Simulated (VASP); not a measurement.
# Si (P1) in VASP: single point with PBE

Aim: the single point of Si with PBE.

Program: VASP 6.6.1. These are calculated values, not measurements. Logs are shortened: lines on timing, memory, paths and dates and some standing lists are left out, and cuts for length are marked.

## Step 1: The cell of the first run

The typed cell holds 8 atoms: a = 5.208 Å, b = 5.244 Å, c = 5.037 Å, α = 91.63°, β = 85.86°, γ = 91.85°.

## Step 2: Single point, PBE (atoms moved at random and the cell strained at random)

Contents of INCAR:

```
  PREC = Accurate
  ENCUT = 520
  EDIFF = 1E-6
  ISMEAR = 0
  SIGMA = 0.05
  LREAL = False
  LASPH = True
  NELM = 80
  ALGO = Fast
  ISIF = 2
  LWAVE = False
  LCHARG = False
  GGA = PE
  NBANDS = 26
```

Contents of KPOINTS:

```
Automatic mesh
0
Gamma
  6 6 6
```

Contents of POSCAR:

```
Si
1.0
    5.2038239771      0.0832999793     -0.1845643935
   -0.0832999793     -5.2429980194      0.0718175726
    0.1845643935      0.0718175726     -5.0333782880
Si
8
Direct
    0.5016671878      0.9957629586      1.0046267541
    0.0149187038      0.5086413552      1.0053368837
   -0.0113094857      0.9989597774      0.4940341485
    0.5136577011      0.5007220610      0.4991067771
    0.7479016274      0.7472810865      0.7647268084
    0.2434164434      0.2581062062      0.7565613725
    0.2487462818      0.7261842053      0.2148958729
    0.7410015403      0.2643423499      0.2607113829
```

Potentials or basis: VASP PAW PBE potentials, release 64 (Si).

Started as:

```console
> cat potpaw_PBE.64/Si/POTCAR > POTCAR
> mpirun -np 1 vasp_std > vasp.out
```

OUTCAR:

```text
PREC = Accurate
   ENCUT = 520
   EDIFF = 1E-6
   ISMEAR = 0
   LREAL = False
   LASPH = True
   NELM = 80
   ISIF = 2
   GGA = PE

 ion  position               nearest neighbor table
   1  0.502  0.996  0.005-   5 2.14   7 2.15   8 2.28   6 2.39
   2  0.015  0.509  0.005-   7 1.98   6 2.12   8 2.25   5 2.33
   3  0.989  0.999  0.494-   5 2.22   6 2.32   8 2.33   7 2.36
   4  0.514  0.501  0.499-   8 2.05   5 2.23   6 2.24   7 2.42
   5  0.748  0.747  0.765-   1 2.14   3 2.22   4 2.23   2 2.33
   6  0.243  0.258  0.757-   2 2.12   4 2.24   3 2.32   1 2.39
   7  0.249  0.726  0.215-   2 1.98   1 2.15   3 2.36   4 2.42
   8  0.741  0.264  0.261-   4 2.05   2 2.25   1 2.28   3 2.33

  LATTYP: Found a triclinic cell.
 ALAT       =     5.2077621765
 B/A-ratio  =     1.3400826826
 C/A-ratio  =     1.0069875150
 COS(alpha) =     0.0035541895
 COS(beta)  =     0.0323495247
 COS(gamma) =     0.6940709399

  Lattice vectors:

 A1 = (  -5.2038239771,  -0.0832999793,   0.1845643935)
 A2 = (  -5.0192595836,  -0.0114824067,  -4.8488138945)
 A3 = (  -0.0832999793,  -5.2429980194,   0.0718175726)

Analysis of symmetry for initial positions (statically):
=====================================================================
 Subroutine PRICEL returns:
 Original cell was already a primitive cell.

 Routine SETGRP: Setting up the symmetry group for a
 triclinic supercell.

 Subroutine GETGRP returns: Found  1 space group operations
 (whereof  1 operations were pure point group operations)
 out of a pool of  2 trial point group operations.

The static configuration has the point symmetry C_1 .

Analysis of symmetry for dynamics (positions and initial velocities):
=====================================================================
 Subroutine PRICEL returns:
 Original cell was already a primitive cell.

 Routine SETGRP: Setting up the symmetry group for a
 triclinic supercell.

 Subroutine GETGRP returns: Found  1 space group operations
 (whereof  1 operations were pure point group operations)
 out of a pool of  2 trial point group operations.

The dynamic configuration has the point symmetry C_1 .

[... 109 lines left out ...]
   NELM   =     80;   NELMIN=  2; NELMDL= -5     # of ELM steps
   EDIFF  = 0.1E-05   stopping-criterion for ELM
   LREAL  =      F    real-space projection
   EDIFFG = 0.1E-04   stopping-criterion for IOM
   NSW    =      0    number of steps for IOM
   IBRION =     -1    ionic relax: 0-MD 1-quasi-New 2-CG
   NFREE  =      0    steps in history (QN), initial steepest desc. (CG)
   ISIF   =      2    stress and relaxation
   ISYM   =      2    0-nonsym 1-usesym 2-fastsym
   POTIM  = 0.5000    time-step for ionic-motion
   TEBEG  =    0.0;   TEEND  =   0.0 temperature during run
   PSTRESS=    0.0 pullay stress
   NELECT =      32.0000    total number of electrons
   NUPDOWN=      -1.0000    fix difference up-down
   EMIN   =  10.00;   EMAX   =-10.00  energy-range for DOS
   EFERMI =   0.00;   METHOD = LEGACY
   ISMEAR =     0;   SIGMA  =   0.05  broadening in eV -4-tet -1-fermi 0-gaus
   EFERMI_NEDOS =   21; number of points for ismear=-14 and -15
   IALGO  =     68    algorithm
   IMIX   =      4    mixing-type and parameters
     AMIX     =   0.40;   BMIX     =  1.00
     AMIX_MAG =   1.60;   BMIX_MAG =  1.00
  volume/ion in A,a.u.               =      17.14       115.64
  Fermi-wavevector in a.u.,A,eV,Ry     =   1.007988  1.904822 13.824068  1.016040
  Thomas-Fermi vector in A             =   2.140827
   LORBIT       =      0    0 simple, 1 ext, 2 COOP (PROOUT), +10 PAW based schemes
   GGA     = PE    functional components
   LHFCALC =     F    Hartree Fock is set to
   AEXX    =    0.0000 exact exchange contribution
   IVDW    =     0    specifies the selected vdW correction
   LEPSILON=     F    determine dielectric tensor
   LRPA    =     F    only Hartree local field effects (RPA)
 non-spin polarized calculation
 RMM-DIIS sequential band-by-band and
 Gauss-broadening in eV      SIGMA  =   0.05
  energy-cutoff  :      520.00
  volume of cell :      137.09
 maximum number of plane-waves:      3713
   NGX = 19   NGY = 19   NGZ = 19

 number of electron      31.9999999 magnetization

 Free energy of the ion-electron system (eV)
  ---------------------------------------------------
  ext. energy  EPLUGINS =         0.00000000
  ---------------------------------------------------
  free energy    TOTEN  =       -39.97699364 eV

  energy without entropy =      -39.97634376  energy(sigma->0) =      -39.97666870

 E-fermi :   7.5509     XC(G=0): -10.0322

 val. band max:        7.5087420205   @ k =   0.0000   0.0000   0.0000
 cond. band min:       7.5634874076   @ k =   0.0000   0.1667   0.0000
 fundamental gap:      0.0547453871
 Fermi energy:         7.5508991440

 k-point     1 :       0.0000    0.0000    0.0000
  band No.  band energies     occupation
      1      -5.6847      2.00000
      2      -1.6132      2.00000
      3      -1.3691      2.00000
      4      -0.7901      2.00000
      5      -0.6846      2.00000
      6      -0.6183      2.00000
[... 685 lines left out ...]
     25      12.5849      0.00000
     26      12.7172      0.00000

 [... further k-points ...]

------------------------ aborting loop because EDIFF is reached ----------------------------------------

  FORCE on cell =-STRESS in cart. coord.  units (eV):
  Direction    XX          YY          ZZ          XY          YZ          ZX
  --------------------------------------------------------------------------------------
  -------------------------------------------------------------------------------------
  Total       22.2727868     21.3285308     22.8204807     -4.1720710      8.6196179      7.6379679
  in kB      260.3017488    249.2662423    266.7026394    -48.7589355    100.7373547     89.2648243
  external PRESSURE =     258.7568769 kB  Pullay stress =       0.0000000 kB

 VOLUME and BASIS-vectors are now :
 -----------------------------------------------------------------------------
  energy-cutoff  :      520.00
  volume of cell :      137.09
      direct lattice vectors                 reciprocal lattice vectors
     5.203823977  0.083299979 -0.184564394     0.192462587 -0.002961727  0.007014978
    -0.083299979 -5.242998019  0.071817573     0.002961727 -0.190813431 -0.002613976
     0.184564394  0.071817573 -5.033378288    -0.007014978 -0.002613976 -0.198968245

 POSITION                                       TOTAL-FORCE (eV/Angst)
 -----------------------------------------------------------------------------------
      2.52849     -5.17866     -0.04436        -0.610368     -2.727843      0.377748
      0.03625     -2.66518      0.00691        -4.763470      1.758290      2.385188
      5.15294     -5.11971     -2.59739         0.968027     -0.357025      0.604710
      2.72339     -2.54665     -2.57104        -2.959641     -2.531222     -1.166813
      3.97084     -3.80077     -3.93353         1.274158      0.876456      0.484459
      1.38483     -1.27864     -3.83445         1.197812      2.598042      1.169152
      1.27360     -3.77123     -1.07541         2.682625     -2.676010     -5.468035
      3.88214     -1.30550     -1.43004         2.210858      3.059313      1.613592
 -----------------------------------------------------------------------------------
    total drift:                                0.000100      0.000034      0.000021

  FREE ENERGIE OF THE ION-ELECTRON SYSTEM (eV)
  ---------------------------------------------------
  free  energy   TOTEN  =       -39.9769936445 eV

  energy  without entropy=      -39.9763437559  energy(sigma->0) =      -39.97666870
```

OSZICAR:

```text
N       E                     dE             d eps       ncg     rms          rms(c)
DAV:   1     0.762294832035E+02    0.76229E+02   -0.12487E+04  5824   0.103E+03
DAV:   2    -0.358784981114E+02   -0.11211E+03   -0.10346E+03  7438   0.159E+02
DAV:   3    -0.412681587381E+02   -0.53897E+01   -0.52997E+01  7628   0.318E+01
DAV:   4    -0.413522186662E+02   -0.84060E-01   -0.83877E-01  7374   0.505E+00
DAV:   5    -0.413538691980E+02   -0.16505E-02   -0.16494E-02  7602   0.661E-01    0.123E+01
RMM:   6    -0.403308391873E+02    0.10230E+01   -0.64385E-01  5903   0.287E+00    0.752E+00
RMM:   7    -0.399761960676E+02    0.35464E+00   -0.12269E+00  6259   0.414E+00    0.957E-01
RMM:   8    -0.399743399487E+02    0.18561E-02   -0.10564E-01  6389   0.165E+00    0.269E-01
RMM:   9    -0.399767606856E+02   -0.24207E-02   -0.23505E-02  7170   0.731E-01    0.211E-01
RMM:  10    -0.399767892096E+02   -0.28524E-04   -0.42305E-03  6866   0.351E-01    0.110E-01
RMM:  11    -0.399769666219E+02   -0.17741E-03   -0.11707E-03  7000   0.186E-01    0.316E-02
RMM:  12    -0.399769896651E+02   -0.23043E-04   -0.23510E-04  7340   0.783E-02    0.236E-02
RMM:  13    -0.399769948969E+02   -0.52318E-05   -0.61492E-05  7364   0.404E-02    0.520E-03
RMM:  14    -0.399769934213E+02    0.14755E-05   -0.11717E-05  6967   0.183E-02    0.443E-03
RMM:  15    -0.399769936445E+02   -0.22316E-06   -0.26335E-06  5019   0.807E-03
   1 F= -.39976994E+02 E0= -.39976669E+02  d E =-.649889E-03
```

Run time: 8.8 min. Hardware: 1 thread of Oxide Virtual Turin-like, shared host; peak memory 0.38 GiB.

What came out:

| Item | Value |
| --- | --- |
| Free energy | -39.9770 eV |
| Pressure | 25.9 GPa |
| Largest force | 6.653 eV/Å |
| Band gap on the k mesh | zero (bands 16 and 17 overlap by 0.20 eV) |

Forces in eV/Å, atoms in the order of the input:
```
Si  -0.610 -2.728  0.378
Si  -4.763  1.758  2.385
Si   0.968 -0.357  0.605
Si  -2.960 -2.531 -1.167
Si   1.274  0.876  0.484
Si   1.198  2.598  1.169
Si   2.683 -2.676 -5.468
Si   2.211  3.059  1.614
```

Caveat: the cell differs from its parent crystal (atoms moved at random and the cell strained at random); the cell stands under pressure; semilocal functionals underestimate gaps, and a narrow one can read as zero; forces of over 1 eV/Å act on the atoms, so gaps and moduli don't describe the material at rest.

The gap in the log of VASP goes by the Fermi energy; the results here count the filled bands.